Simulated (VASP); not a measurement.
Wanted: the native input for a VASP 6.6.1 run.

```
Task                   : relaxation of cell and atoms
Functional             : revPBE
Potentials or basis    : VASP PAW PBE potentials, release 64 (Hf_pv, Si, O)
Cutoff                 : 600 eV
k mesh                 : 6 × 6 × 6
Occupations            : fermi-dirac, width 0.05 eV
Spin                   : no spin polarisation
Dipole correction      : no
Further INCAR settings : ALGO = Normal; EDIFF = 1e-06; IBRION = 2; EDIFFG = -0.01; NSW = 60; ISIF = 3
```

The structure of HfSiO4 lies in POSCAR:

```
HfSiO4
1.0
   -3.2862500000      3.2862500000      2.9816000000
    3.2862500000     -3.2862500000      2.9816000000
    3.2862500000      3.2862500000     -2.9816000000
Hf Si O
2 2 8
Direct
    0.0000000000      0.0000000000      0.0000000000
    0.7500000000      0.2500000000      0.5000000000
    0.5000000000      0.5000000000      0.0000000000
    0.2500000000      0.7500000000      0.5000000000
    0.6802000000      0.4957000000      0.8155000000
    0.2457000000      0.9302000000      0.3155000000
    0.6802000000      0.8647000000      0.1845000000
    0.6147000000      0.9302000000      0.6845000000
    0.0698000000      0.3853000000      0.3155000000
    0.5043000000      0.3198000000      0.1845000000
    0.0698000000      0.7543000000      0.6845000000
    0.1353000000      0.3198000000      0.8155000000
```

The input as run:

INCAR

```
SYSTEM = HfSiO4
ALGO = Normal
EDIFF = 1E-6
EDIFFG = -0.01
ENCUT = 600
GGA = RE
IBRION = 2
ISIF = 3
ISMEAR = -1
LASPH = .TRUE.
LCHARG = .FALSE.
LREAL = .FALSE.
LWAVE = .FALSE.
NELM = 100
NSW = 60
PREC = Accurate
SIGMA = 0.05
```

KPOINTS

```
k-points
0
G
  6 6 6
  0 0 0
```

Potentials or basis: VASP PAW PBE potentials, release 64 (Hf_pv, Si, O).

Launch:

```bash
$ cat potpaw_PBE.64/Hf_pv/POTCAR potpaw_PBE.64/Si/POTCAR potpaw_PBE.64/O/POTCAR > POTCAR
$ mpirun -np 1 vasp_std > vasp.out
```

It gave:

The relaxed volume is 11.12 Å³/atom and the relaxed cell is a = 5.588 Å, b = 5.588 Å, c = 5.588 Å, α = 106.89°, β = 106.89°, γ = 114.77°. The space group after relaxing (to 0.1 Å) is I4_1/amd (No. 141) and the energy gained by relaxing is 10.9 meV/atom. The ionic steps are 14. The pressure after relaxing is 0.0 GPa, the largest force after relaxing is 0.004 eV/Å and the band gap on the k mesh is 5.31 eV (least direct gap 5.63 eV).

Caveat: the PAW data sets were made with another functional, which shifts forces and pressure a little; spin-orbit coupling is left out, which moves the levels of the heavy elements.

It took 13 min on 1 thread of Intel(R) Xeon(R) 6975P-C (Granite Rapids), on a shared host, peak memory 0.45 GiB.
